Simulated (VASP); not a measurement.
# Sb (R-3m) in VASP: single point with r2SCAN

Aim: the single point of Sb with r2SCAN.

Program: VASP 6.6.1. These are calculated values, not measurements. Logs are shortened: lines on timing, memory, paths and dates and some standing lists are left out, and cuts for length are marked.

### Step 1. The cell of the first run

The structure is trigonal, space group R-3m (No. 166). Conventional cell: a = 4.341 Å, b = 4.341 Å, c = 11.605 Å, α = 90.00°, β = 90.00°, γ = 120.00°. Within 3.8 Å of Sb (site symmetry 3m) lie 6 Sb at 2.92 to 3.45 Å.

### Step 2. Single point, r2SCAN

POSCAR

```
Sb
1.0
    2.1706299831      1.2532138050      3.8682102407
   -2.1706299831      1.2532138050      3.8682102407
    0.0000000000     -2.5064276101      3.8682102407
Sb
2
Direct
    0.2313686721      0.2313686721      0.2313686721
    0.7686313279      0.7686313279      0.7686313279
```

INCAR.step1

```
ALGO = Normal
EDIFF = 1E-4
ENCUT = 520
GGA = PE
ISMEAR = 0
LASPH = True
LCHARG = False
LREAL = False
LWAVE = True
NBANDS = 12
NELM = 100
PREC = Accurate
SIGMA = 0.1
```

INCAR.step2

```
ALGO = Normal
EDIFF = 1E-6
ENCUT = 520
ISIF = 2
ISMEAR = 0
ISTART = 1
LASPH = True
LCHARG = False
LMIXTAU = True
LREAL = False
LWAVE = False
METAGGA = R2SCAN
NBANDS = 12
NELM = 100
PREC = Accurate
SIGMA = 0.1
```

KPOINTS

```
k-points
0
Gamma
  12 12 12
```

Potentials or basis: VASP PAW PBE potentials, release 64 (Sb).

Run with:

```
cat potpaw_PBE.64/Sb/POTCAR > POTCAR
cp INCAR.step1 INCAR
mpirun -np 1 vasp_std > vasp.out
cp INCAR.step2 INCAR
mpirun -np 1 vasp_std > vasp.out
```

OUTCAR:

```text
EDIFF = 1E-6
   ENCUT = 520
   ISIF = 2
   ISMEAR = 0
   ISTART = 1
   LASPH = True
   LREAL = False
   METAGGA = R2SCAN
   NELM = 100
   PREC = Accurate

 ion  position               nearest neighbor table
   1  0.231  0.231  0.231-   2 2.92   2 2.92   2 2.92   2 3.45   2 3.45   2 3.45
   2  0.769  0.769  0.769-   1 2.92   1 2.92   1 2.92   1 3.45   1 3.45   1 3.45

  LATTYP: Found a trigonal (rhomboedric) cell.
 ALAT       =     4.6092548021
 COS(alpha) =     0.5564524780

  Lattice vectors:

 A1 = (   2.1706299831,   1.2532138050,   3.8682102407)
 A2 = (  -2.1706299831,   1.2532138050,   3.8682102407)
 A3 = (   0.0000000000,  -2.5064276101,   3.8682102407)

Analysis of symmetry for initial positions (statically):
=====================================================================
 Subroutine PRICEL returns:
 Original cell was already a primitive cell.

 Routine SETGRP: Setting up the symmetry group for a
 trigonal (rhombohedral) supercell.

 Subroutine GETGRP returns: Found 12 space group operations
 (whereof 12 operations were pure point group operations)
 out of a pool of 12 trial point group operations.

The static configuration has the point symmetry D_3d.

Analysis of symmetry for dynamics (positions and initial velocities):
=====================================================================
 Subroutine PRICEL returns:
 Original cell was already a primitive cell.

 Routine SETGRP: Setting up the symmetry group for a
 trigonal (rhombohedral) supercell.

 Subroutine GETGRP returns: Found 12 space group operations
 (whereof 12 operations were pure point group operations)
 out of a pool of 12 trial point group operations.

The dynamic configuration has the point symmetry D_3d.

 Subroutine INISYM returns: Found 12 space group operations
 (whereof 12 operations are pure point group operations),
 and found     1 'primitive' translations

----------------------------------------------------------------------------------------

                                     Primitive cell

  volume of cell :      63.1353

  direct lattice vectors                    reciprocal lattice vectors
     2.170629983  1.253213805  3.868210241     0.230347873  0.132991407  0.086172496
    -2.170629983  1.253213805  3.868210241    -0.230347873  0.132991407  0.086172496
     0.000000000 -2.506427610  3.868210241     0.000000000 -0.265982813  0.086172496

  length of vectors
     4.609254802  4.609254802  4.609254802     0.279593555  0.279593555  0.279593555

  position of ions in fractional coordinates (direct lattice)
     0.231368672  0.231368672  0.231368672
     0.768631328  0.768631328  0.768631328

  ion indices of the primitive-cell ions
   primitive index   ion index
                 1           1
                 2           2

----------------------------------------------------------------------------------------

 KPOINTS: k-points

Automatic generation of k-mesh.
 Grid dimensions read from file:
 generate k-points for:   12   12   12

 Generating k-lattice:

  Cartesian coordinates                     Fractional coordinates (reciprocal lattice)
     0.019195656  0.011082617  0.007181041     0.083333333  0.000000000  0.000000000
    -0.019195656  0.011082617  0.007181041     0.000000000  0.083333333  0.000000000
     0.000000000 -0.022165234  0.007181041    -0.000000000 -0.000000000  0.083333333

  Length of vectors
     0.023299463  0.023299463  0.023299463

  Shift w.r.t. Gamma in fractional coordinates (k-lattice)
     0.000000000  0.000000000  0.000000000

 Subroutine IBZKPT returns following result:
 ===========================================

 Found    189 irreducible k-points:

 Following reciprocal coordinates:
            Coordinates               Weight
  0.000000  0.000000  0.000000      1.000000
  0.083333  0.000000 -0.000000      6.000000
  0.166667  0.000000  0.000000      6.000000
  0.250000  0.000000 -0.000000      6.000000
  0.333333  0.000000  0.000000      6.000000
  0.416667  0.000000 -0.000000      6.000000
[... 16 lines left out ...]
  0.500000  0.166667  0.000000     12.000000
 -0.416667  0.166667  0.000000     12.000000
 [... further k-points ...]
   k-points           NKPTS =    189   k-points in BZ     NKDIM =    189   number of bands    NBANDS=     12
   number of dos      NEDOS =    301   number of ions     NIONS =      2
   total plane-waves  NPLWV =  46656
   dimension x,y,z NGX =    36 NGY =   36 NGZ =   36
   dimension x,y,z NGXF=    72 NGYF=   72 NGZF=   72
   ions per type =               2
   NGX,Y,Z   is equivalent  to a cutoff of  12.98, 12.98, 12.98 a.u.
   NGXF,Y,Z  is equivalent  to a cutoff of  25.97, 25.97, 25.97 a.u.
 SYSTEM =  unknown system
   PREC   = accura    normal or accurate (medium, high low for compatibility)
   ISTART =      1    job   : 0-new  1-cont  2-samecut
   ICHARG =      0    charge: 1-file 2-atom 10-const
   ISPIN  =      1    spin polarized calculation?
   LNONCOLLINEAR =      F non collinear calculations
   LSORBIT =      F    spin-orbit coupling
   LASPH  =      T    aspherical Exc in radial PAW
   ENCUT  =  520.0 eV  38.22 Ry    6.18 a.u.   8.57  8.57  8.57*2*pi/ulx,y,z
   NELM   =    100;   NELMIN=  2; NELMDL=  0     # of ELM steps
   EDIFF  = 0.1E-05   stopping-criterion for ELM
   LREAL  =      F    real-space projection
   EDIFFG = 0.1E-04   stopping-criterion for IOM
   NSW    =      0    number of steps for IOM
   IBRION =     -1    ionic relax: 0-MD 1-quasi-New 2-CG
   NFREE  =      0    steps in history (QN), initial steepest desc. (CG)
   ISIF   =      2    stress and relaxation
   ISYM   =      2    0-nonsym 1-usesym 2-fastsym
   POTIM  = 0.5000    time-step for ionic-motion
   TEBEG  =    0.0;   TEEND  =   0.0 temperature during run
   PSTRESS=    0.0 pullay stress
   NELECT =      10.0000    total number of electrons
   NUPDOWN=      -1.0000    fix difference up-down
   EMIN   =  10.00;   EMAX   =-10.00  energy-range for DOS
   EFERMI =   0.00;   METHOD = LEGACY
   ISMEAR =     0;   SIGMA  =   0.10  broadening in eV -4-tet -1-fermi 0-gaus
   EFERMI_NEDOS =   21; number of points for ismear=-14 and -15
   IALGO  =     38    algorithm
   IMIX   =      4    mixing-type and parameters
     AMIX     =   0.40;   BMIX     =  1.00
     AMIX_MAG =   1.60;   BMIX_MAG =  1.00
  volume/ion in A,a.u.               =      31.57       213.03
  Fermi-wavevector in a.u.,A,eV,Ry     =   0.885763  1.673849 10.674799  0.784576
  Thomas-Fermi vector in A             =   2.006839
   LORBIT       =      0    0 simple, 1 ext, 2 COOP (PROOUT), +10 PAW based schemes
   METAGGA = R2SCAN    functional components
   LHFCALC =     F    Hartree Fock is set to
   AEXX    =    0.0000 exact exchange contribution
   IVDW    =     0    specifies the selected vdW correction
   LEPSILON=     F    determine dielectric tensor
   LRPA    =     F    only Hartree local field effects (RPA)
 non-spin polarized calculation
 Gauss-broadening in eV      SIGMA  =   0.10
  energy-cutoff  :      520.00
  volume of cell :       63.14
 maximum number of plane-waves:      1722
 NGX is ok and might be reduce to    36

 number of electron      10.0000000 magnetization

 Free energy of the ion-electron system (eV)
  ---------------------------------------------------
  ext. energy  EPLUGINS =         0.00000000
  ---------------------------------------------------
  free energy    TOTEN  =       -51.39330228 eV

  energy without entropy =      -51.39267197  energy(sigma->0) =      -51.39298712

 E-fermi :   6.7619     XC(G=0):  -9.7812

 val. band max:        6.7618898961   @ k =   0.3333   0.1667   0.1667
 cond. band min:       6.7931044980   @ k =   0.4167   0.0833   0.0833
 fundamental gap:      0.0312146019
 Fermi energy:         6.7619180485

 k-point     1 :       0.0000    0.0000    0.0000
  band No.  band energies     occupation
      1      -6.3456      2.00000
      2       1.6686      2.00000
      3       4.4900      2.00000
      4       4.8006      2.00000
      5       4.8006      2.00000
      6       8.6266      0.00000
      7       9.3610      0.00000
      8       9.3610      0.00000
      9      12.3010      0.00000
     10      12.3010      0.00000
     11      12.5262      0.00000
     12      13.8898      0.00000

 k-point     2 :       0.0833    0.0000   -0.0000
  band No.  band energies     occupation
      1      -6.2676      2.00000
      2       1.3263      2.00000
      3       4.5273      2.00000
      4       4.7722      2.00000
      5       4.9004      2.00000
      6       8.6534      0.00000
      7       9.1748      0.00000
      8       9.2153      0.00000
      9      11.9051      0.00000
     10      12.2737      0.00000
     11      12.2759      0.00000
     12      14.4012      0.00000

 k-point     3 :       0.1667    0.0000    0.0000
  band No.  band energies     occupation
      1      -6.0345      2.00000
      2       0.5081      2.00000
      3       4.5171      2.00000
      4       4.7010      2.00000
      5       5.1913      2.00000
      6       8.4749      0.00000
      7       8.7707      0.00000
      8       8.8185      0.00000
      9      11.6405      0.00000
     10      12.1720      0.00000
     11      12.5101      0.00000
     12      15.5387      0.00000

 k-point     4 :       0.2500    0.0000   -0.0000
  band No.  band energies     occupation
      1      -5.6503      2.00000
      2      -0.5040      2.00000
      3       4.4994      2.00000
      4       4.6180      2.00000
      5       5.5146      2.00000
      6       7.9797      0.00000
      7       8.2385      0.00000
      8       8.3205      0.00000
      9      11.9913      0.00000
     10      12.5539      0.00000
     11      13.1473      0.00000
     12      16.9065      0.00000

 k-point     5 :       0.3333    0.0000    0.0000
  band No.  band energies     occupation
      1      -5.1240      2.00000
      2      -1.5496      2.00000
      3       4.5204      2.00000
      4       4.5500      2.00000
      5       5.8176      2.00000
      6       7.4449      0.00000
      7       7.6550      0.00000
      8       7.8756      0.00000
      9      12.6623      0.00000
     10      13.5000      0.00000
     11      14.0990      0.00000
     12      17.4805      0.00000
[... 228 lines left out ...]
      1      -5.2855      2.00000
      2      -0.8906      2.00000
      3       3.4141      2.00000
      4       3.8417      2.00000
      5       5.1064      2.00000
      6       8.4357      0.00000
      7       9.1817      0.00000
      8       9.5241      0.00000
      9      11.0369      0.00000
     10      14.0538      0.00000
     11      14.6905      0.00000
     12      16.0916      0.00000

 k-point    22 :       0.4167    0.1667   -0.0000
  band No.  band energies     occupation
      1      -4.7437      2.00000
      2      -1.7853      2.00000
      3       3.2400      2.00000
      4       3.7871      2.00000
      5       4.8647      2.00000
      6       8.6509      0.00000
      7       8.8063      0.00000
      8       9.3279      0.00000
      9      11.5919      0.00000
     10      14.7696      0.00000
     11      15.8459      0.00000
     12      16.2322      0.00000

 k-point    23 :       0.5000    0.1667    0.0000
  band No.  band energies     occupation
      1      -4.1102      2.00000
      2      -2.6478      2.00000
      3       3.0194      2.00000
      4       3.9450      2.00000
      5       4.8421      2.00000
      6       8.2496      0.00000
      7       8.4120      0.00000
      8       9.5384      0.00000
      9      12.6731      0.00000
     10      14.8919      0.00000
     11      15.6812      0.00000
     12      16.2701      0.00000

 k-point    24 :      -0.4167    0.1667    0.0000
  band No.  band energies     occupation
      1      -3.8199      2.00000
      2      -2.9994      2.00000
      3       2.8641      2.00000
      4       4.2668      2.00000
      5       4.9838      2.00000
      6       7.7565      0.00000
      7       8.0567      0.00000
      8       9.8322      0.00000
      9      13.5275      0.00000
     10      14.2250      0.00000
     11      14.8209      0.00000
     12      16.8940      0.00000

 [... further k-points ...]

------------------------ aborting loop because EDIFF is reached ----------------------------------------

  FORCE on cell =-STRESS in cart. coord.  units (eV):
  Direction    XX          YY          ZZ          XY          YZ          ZX
  --------------------------------------------------------------------------------------
  -------------------------------------------------------------------------------------
  Total        0.0554970      0.0554970      0.0380150      0.0000000     -0.0000000      0.0000000
  in kB        1.4083409      1.4083409      0.9647021      0.0000000     -0.0000000      0.0000000
  external PRESSURE =       1.2604613 kB  Pullay stress =       0.0000000 kB

 VOLUME and BASIS-vectors are now :
 -----------------------------------------------------------------------------
  energy-cutoff  :      520.00
  volume of cell :       63.14
      direct lattice vectors                 reciprocal lattice vectors
     2.170629983  1.253213805  3.868210241     0.230347873  0.132991407  0.086172496
    -2.170629983  1.253213805  3.868210241    -0.230347873  0.132991407  0.086172496
     0.000000000 -2.506427610  3.868210241     0.000000000 -0.265982813  0.086172496

 POSITION                                       TOTAL-FORCE (eV/Angst)
 -----------------------------------------------------------------------------------
      0.00000     -0.00000      2.68495         0.000000     -0.000000      0.060545
      0.00000     -0.00000      8.91968         0.000000      0.000000     -0.060545
 -----------------------------------------------------------------------------------
    total drift:                               -0.000000     -0.000000      0.000000

  FREE ENERGIE OF THE ION-ELECTRON SYSTEM (eV)
  ---------------------------------------------------
  free  energy   TOTEN  =       -51.3933022784 eV

  energy  without entropy=      -51.3926719685  energy(sigma->0) =      -51.39298712
```

Run time: 7.9 min. Hardware: 1 thread of Oxide Virtual Turin-like, shared host; peak memory 0.26 GiB.

Results:

```yaml
Free_energy: -51.3933 eV
Pressure: 0.1 GPa
Largest_force: 0.061 eV/Å
Band_gap_on_the_k_mesh: zero (bands 5 and 6 overlap by 0.15 eV)
```

Forces in eV/Å, atoms in the order of the input:
```
Sb   0.000  0.000  0.061
Sb   0.000  0.000 -0.061
```

Levels at points of the mesh, in eV from the Fermi level:
| k point | band 1 | band 2 | band 3 | band 4 | band 5 | band 6 | band 7 | band 8 | band 9 | band 10 |
| --- | --- | --- | --- | --- | --- | --- | --- | --- | --- | --- |
| (0.00, 0.00, 0.00) | -13.11 | -5.09 | -2.27 | -1.96 | -1.96 | 1.86 | 2.60 | 2.60 | 5.54 | 5.54 |
| (0.50, 0.00, 0.00) | -10.76 | -9.89 | -2.27 | -2.17 | -0.37 | -0.15 | 0.31 | 0.71 | 7.81 | 8.20 |
| (0.50, 0.50, 0.00) | -10.76 | -8.41 | -5.42 | -3.85 | -3.77 | 1.68 | 4.87 | 5.74 | 6.85 | 8.90 |
| (0.50, 0.50, 0.50) | -11.75 | -9.09 | -1.51 | -1.51 | -0.44 | 0.26 | 0.26 | 1.32 | 7.17 | 8.79 |

Caveat: the PAW data sets were made with another functional, which shifts forces and pressure a little; spin-orbit coupling is left out, which moves the levels of the heavy elements.

The gap in the log of VASP goes by the Fermi energy; the results here count the filled bands.